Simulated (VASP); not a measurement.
A run of VASP 6.6.1 is set up as follows.

The input INCAR:

```
PREC = Accurate ; ENCUT = 600
EDIFF = 1E-7 ; ISMEAR = 0
SIGMA = 0.1 ; LREAL = False
LASPH = True ; NELM = 60
ALGO = Normal ; ISIF = 3
LWAVE = False ; LCHARG = False
GGA = PE ; IBRION = 2
NSW = 100 ; EDIFFG = -0.01
```

KPOINTS

```
Automatic mesh
0
Gamma
  6 6 6
```

POSCAR

```
CdTe5
1.0
    3.6018103722      2.0795061879      4.1723916114
   -3.6018103722      2.0795061879      4.1723916114
    0.0000000000     -4.1590123759      4.1723916114
Cd Te
1 5
Direct
    0.5000000000      0.5000000000      0.5000000000
    0.0000000000      0.6398969939      0.3601030061
    0.8289927347      0.8289927347      0.8289927347
    0.6398969939      0.3601030061      0.0000000000
    0.3601030061      0.0000000000      0.6398969939
    0.1710072653      0.1710072653      0.1710072653
```

Potentials or basis: VASP PAW PBE potentials, release 64 (Cd, Te).

The run is started by

```console
$ cat potpaw_PBE.64/Cd/POTCAR potpaw_PBE.64/Te/POTCAR > POTCAR
$ mpirun -np 1 vasp_std > vasp.out
```

Task: Predict the relaxed volume.

Result: 31.96 Å³/atom.

Task: Predict the space group after relaxing (to 0.1 Å).

Result: R32 (No. 155).

Task: Estimate the band gap on the k mesh.

Result: Zero (bands 21 and 22 overlap by 0.83 eV).

Final structure:
```
Cd Te
1.0
     3.64748    2.10588    4.16106
    -3.64748    2.10588    4.16106
     0.00000   -4.21175    4.16106
Cd Te
1 5
Cartesian
  0.0000 0.0000 6.2416
  1.3314 1.9056 8.3221
  0.0000 0.0000 10.3185
  0.9846 2.1059 4.1611
  1.3314 -1.9056 4.1611
  0.0000 0.0000 2.1647
```

Caveat: spin-orbit coupling is left out, which moves the levels of the heavy elements.

The PBE cell relaxation behind this (6 atoms in its input) took 33 min of wall time on one MPI rank of Intel Xeon 8259CL. The host was shared with other jobs.
